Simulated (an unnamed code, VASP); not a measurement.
**One calculation of ZrO2, two programs**

The input INCAR:

```
SYSTEM = ZrO2
PREC = Accurate ; ENCUT = 600
EDIFF = 1E-6 ; ISMEAR = -1
SIGMA = 0.02 ; LREAL = .False.
LASPH = .True. ; NELM = 120
ALGO = Normal ; ISIF = 2
LWAVE = .False. ; LCHARG = .False.
GGA = PE ; NBANDS = 19
GGA_COMPAT = .False.
```

File KPOINTS:

```
Automatic mesh
0
Gamma
  8 8 8
  0 0 0
```

POSCAR

```
ZrO2
1.0
    0.0000000000      2.4429250423      2.5870943661
    2.4429250423      0.0000000000      2.5870943661
    2.4429250423      2.4429250423      0.0000000000
Zr O
1 2
Direct
    0.0000000000      0.0000000000      0.0000000000
    0.2500000000      0.2500000000      0.2500000000
    0.7500000000      0.7500000000      0.7500000000
```

Input for the unnamed code:

```yaml
crystal:
  lattice:
    - [0.0, 2.4429250423, 2.5870943661]
    - [2.4429250423, 0.0, 2.5870943661]
    - [2.4429250423, 2.4429250423, 0.0]
  atoms:
    - { symbol: Zr, position: [0.0, 0.0, 0.0] }
    - { symbol: O, position: [0.25, 0.25, 0.25] }
    - { symbol: O, position: [0.75, 0.75, 0.75] }
kpoints:
  mp_grid: { grid: [8, 8, 8] }
  band_path:
    path:
      - [0.0, 0.0, 0.0]
      - [0.5, 0.0, 0.5]
      - [0.625, 0.25, 0.625]
      - [0.375, 0.375, 0.75]
      - [0.5, 0.5, 0.5]
      - [0.5, 0.25, 0.75]
      - [0.0, 0.5, 0.5]
    npoints: 1
hamiltonian:
  xc: pbe
scf:
  occupations: { method: fermi_dirac, width: 0.02 }
  n_extra_bands: 4
output:
  forces: true
  stress: true
  eigenvalues: true
```

Change from the starting cell: epitaxial_xy strain -4.0%.

Alike in both runs: task single point; functional PBE; k mesh 8 × 8 × 8; occupations fermi-dirac, width 0.02 eV; no spin polarisation.

|  | VASP | unnamed code |
| --- | --- | --- |
| version | VASP 6.6.1 | unnamed code |
| potentials or method | VASP PAW PBE potentials, release 64 (Zr_sv, O) | plane waves, PAW |
| plane-wave cutoff (eV) | 600 | 420 |
| valence electrons in the cell | 24 | 24 |

|  | VASP | unnamed code | unnamed code less VASP |
| --- | --- | --- | --- |
| gap on the k mesh at the Fermi level (eV) | 2.89 | 2.89 | +0.008 |
| pressure (GPa) | 22.9 | 22.7 | -0.14 |
| traceless stress, the component that is largest in VASP (GPa) | -18.23 | -18.23 | -0.003 |

Run times:

|  | unnamed code | VASP |
| --- | --- | --- |
| wall time | 0.88 s | not given |
| run on | 2 threads | 1 core |
| processor | AMD EPYC 7R13 (Zen 3) | AMD EPYC 9R45 (Zen 5) |
| launch command | `dft run input.yaml --threads 2 --pin off --max-ram 20275MiB --backend cpu --events-out ev --progress --plain --runs-dir out` | `mpirun -np 1 vasp_std > vasp.out` |

Each run was timed once on a shared host, so it is rough. A time includes anything else that the run computed. The unnamed code was a development build.
